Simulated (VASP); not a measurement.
Wanted: the native input for a VASP 6.6.1 run.

* Task: single point
* Functional: LDA
* Potentials or basis: VASP PAW LDA potentials, release 64 (Cu, I)
* Cutoff: 600 eV
* k mesh: 4 × 4 × 4
* Occupations: gaussian, width 0.01 eV
* Spin: no spin polarisation
* Dipole correction: no
* Further INCAR settings: ALGO = Normal; EDIFF = 1e-06; NBANDS = 16

The structure of CuI lies in POSCAR:

```
CuI
1.0
    0.0000000000      3.0120429050      3.0120429050
    3.0120429050      0.0000000000      3.0120429050
    3.0120429050      3.0120429050      0.0000000000
Cu I
1 1
Direct
    0.2500000000      0.2500000000      0.2500000000
    0.0000000000      0.0000000000      0.0000000000
```

These files were run (other wordings do the same):

INCAR

```
ALGO = Normal ; EDIFF = 1E-6
ENCUT = 600 ; GGA_COMPAT = F
ISIF = 2 ; ISMEAR = 0
LASPH = T ; LCHARG = F
LREAL = F ; LWAVE = F
NBANDS = 16 ; NELM = 120
PREC = Accurate ; SIGMA = 0.01
```

KPOINTS

```
k-points
0
Gamma
  4 4 4
```

Potentials or basis: VASP PAW LDA potentials, release 64 (Cu, I).

Launch:

```console
$ cat potpaw_LDA.64/Cu/POTCAR potpaw_LDA.64/I/POTCAR > POTCAR
$ mpirun -np 1 vasp_std > vasp.out
```

It gave:

```json
{
 "Pressure": "-3.2 GPa",
 "Band gap on the k mesh": "1.04 eV"
}
```

Caveat: the k points lie up to 0.45 Å⁻¹ apart; spin-orbit coupling is left out, which moves the levels of the heavy elements.

It took 9.8 s on 1 thread of Intel Xeon 8259CL (shared host), peak memory 0.17 GiB.
